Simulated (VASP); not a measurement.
Input of a VASP 6.6.1 run:

File INCAR:

```
PREC     = Accurate       # precision mode
ENCUT    = 520            # plane-wave cutoff, eV
EDIFF    = 1E-7           # SCF threshold, eV
ISMEAR   = 0              # smearing method
SIGMA    = 0.1            # smearing width, eV
LREAL    = F              # projectors in reciprocal space
LASPH    = T              # aspherical terms in the spheres
NELM     = 60             # most SCF steps
ALGO     = Fast           # electronic algorithm
ISIF     = 2              # what is computed and relaxed
LWAVE    = F              # write WAVECAR
LCHARG   = T              # write CHGCAR
GGA      = PE             # functional
LELF     = T              # ELF
LVHAR    = T            
NBANDS   = 30             # bands
```

The input KPOINTS:

```
regular mesh
0
Gamma
  6 6 6
```

Contents of POSCAR:

```
BPd4
1.0
    5.0162442200      0.0000000000      0.0000000000
   -2.5081221100      4.3441949300      0.0000000000
    0.0000000000      0.0000000000      3.4023315300
B Pd
1 4
Direct
    0.0000000000      0.0000000000      0.0000000000
    0.0000000000      0.0000000000      0.5000000000
    0.5000000000      0.0000000000      0.0000000000
    0.0000000000      0.5000000000      0.0000000000
    0.5000000000      0.5000000000      0.0000000000
```

Potentials or basis: VASP PAW PBE potentials, release 64 (B, Pd).

Launch:

```sh
$ cat potpaw_PBE.64/B/POTCAR potpaw_PBE.64/Pd/POTCAR > POTCAR
$ mpirun -np 1 vasp_std > vasp.out
```

Q: Predict the band gap on the k mesh.

A: Zero (an odd number of electrons rules out a gap without spin polarisation).

Q: Predict the pressure.

A: 25.0 GPa.

Stress tensor (GPa, compression positive):
```
 9.07  0.00  0.00
 0.00  9.07  0.00
 0.00  0.00 56.97
```

Caveat: the stress differs along the axes, from 9 to 57 GPa.

Run time: the PBE single point behind this (5 atoms in its input) took 1.8 min of wall time on one MPI rank of Intel Xeon Platinum 8375C (Ice Lake). The host was shared with other jobs, which can slow a run.
